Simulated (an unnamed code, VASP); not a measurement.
# Two plane-wave programs on Pt

The input INCAR:

```
  ALGO = Normal
  EDIFF = 1E-6
  ENCUT = 500
  GGA_COMPAT = False
  ISIF = 2
  ISMEAR = 0
  LASPH = True
  LCHARG = True
  LELF = True
  LREAL = False
  LVHAR = True
  LWAVE = False
  NBANDS = 28
  NELM = 120
  PREC = Accurate
  SIGMA = 0.15
```

The input KPOINTS:

```
k-points
0
Gamma
  12 12 4
```

Contents of POSCAR:

```
Pt
1.0
    2.7566127669      0.1986193631     -0.1196003514
   -1.2062969693      2.0529118215     -0.0307220279
   -0.4132337699     -0.3611501798     10.7868783957
Pt
4
Direct
    0.6354342666      0.2680341241      0.3800404941
    0.6981773370      0.3834664160      0.8711156738
    0.3671538766      0.6993183782      0.1076621119
    0.2992345197      0.6491810818      0.6411817202
```

Input for the unnamed code:

```yaml
crystal:
  lattice:
    - [2.7566127669, 0.1986193631, -0.1196003514]
    - [-1.2062969693, 2.0529118215, -0.0307220279]
    - [-0.4132337699, -0.3611501798, 10.7868783957]
  atoms:
    - { symbol: Pt, position: [0.6354342666, 0.2680341241, 0.3800404941] }
    - { symbol: Pt, position: [0.698177337, 0.383466416, 0.8711156738] }
    - { symbol: Pt, position: [0.3671538766, 0.6993183782, 0.1076621119] }
    - { symbol: Pt, position: [0.2992345197, 0.6491810818, 0.6411817202] }
basis:
  ecutwfc: 420
kpoints:
  mp_grid: { grid: [12, 12, 4] }
hamiltonian:
  xc: lda
scf:
  occupations: { method: gaussian, width: 0.15 }
output:
  forces: true
  stress: true
  eigenvalues: true
```

Change from the starting cell: all atoms moved at random, sigma 0.1 Å a component, cell strained at random, sigma 0.1.

Alike in both runs: task single point; functional LDA; k mesh 12 × 12 × 4; occupations gaussian, width 0.15 eV; no spin polarisation.

|  | VASP | unnamed code |
| --- | --- | --- |
| version | VASP 6.6.1 | unnamed code |
| potentials or method | VASP PAW LDA potentials, release 64 (Pt) | scalar-relativistic, plane waves, PAW |
| plane-wave cutoff (eV) | 500 | 420 |
| valence electrons in the cell | 40 | 72 |

```csv
,VASP,unnamed code,unnamed code less VASP
gap on the k mesh at the Fermi level (eV),none,none,-
pressure (GPa),12.6,12.2,-0.43
"traceless stress, the component that is largest in VASP (GPa)",37.18,37.16,-0.022
rms of the force components (eV/Å),0.190,0.182,-0.0078
```

LDA's correlation is that of Perdew and Zunger in VASP and of Perdew and Wang (1992) in the unnamed code. Atom by atom the forces differ by 0.008 eV/Å (rms over components). A gap of «none» marks a metal or a gap that the smearing closes. VASP's potentials hold 40 valence electrons a cell and the unnamed code's 72, so a difference there can come from the potentials and not from the codes.

Neither program's run includes spin-orbit coupling.

Run times:

|  | unnamed code | VASP |
| --- | --- | --- |
| wall time | 29 s | not given |
| run on | 2 threads | 1 core |
| processor | Intel Xeon Platinum 8259CL (Skylake/Cascade Lake) | virtual AMD Turin |
| launch command | `dft run input.yaml --threads 2 --pin off --max-ram 5120MiB --backend cpu --events-out ev --progress --plain --runs-dir out` | `mpirun -np 1 vasp_std > vasp.out` |

Each time is that of a single run on a host shared with other jobs, which can slow it. A run may also have computed things that aren't shown. The unnamed code was a development build.
